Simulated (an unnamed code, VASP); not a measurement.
InSb3: VASP beside the unnamed code

```
In Sb
1.0
     5.16002    0.00000    0.00000
     0.00000    5.16002    0.00000
     0.00000    0.00000    4.30139
In Sb
1 3
Cartesian
  0.0000 0.0000 0.0000
  2.5800 0.0000 2.1507
  0.0000 2.5800 2.1507
  2.5800 2.5800 0.0000
```

Alike in both runs: task single point; functional PBE; k mesh 10 × 10 × 10; occupations gaussian, width 0.15 eV; no spin polarisation.

|  | VASP | unnamed code |
| --- | --- | --- |
| version | VASP 6.6.1 | unnamed code |
| potentials or method | VASP PAW PBE potentials, release 64 (In_d, Sb) | scalar-relativistic, plane waves, PAW |
| plane-wave cutoff (eV) | 520 | 420 |
| valence electrons in the cell | 28 | 58 |

```csv
,VASP,unnamed code,unnamed code less VASP
gap on the k mesh at the Fermi level (eV),none,none,-
pressure (GPa),-1.7,-1.6,+0.09
"traceless stress, the component that is largest in VASP (GPa)",-0.63,-0.63,+0.001
```

A gap of «none» marks a metal or a gap that the smearing closes. VASP's potentials hold 28 valence electrons a cell and the unnamed code's 58, so a difference there can come from the potentials and not from the codes.

Neither program's run includes spin-orbit coupling.

Run times:

- unnamed code: 25 s of wall time on 2 threads of an Arm Neoverse N1, started by `dft run input.yaml --threads 2 --pin off --max-ram 4096MiB --backend cpu --events-out ev --progress --plain --runs-dir out`.

Each time is that of a single run on a shared host, so it is rough. A time includes anything else that the run computed. The unnamed code was a development build. These times show the scale of the cost.
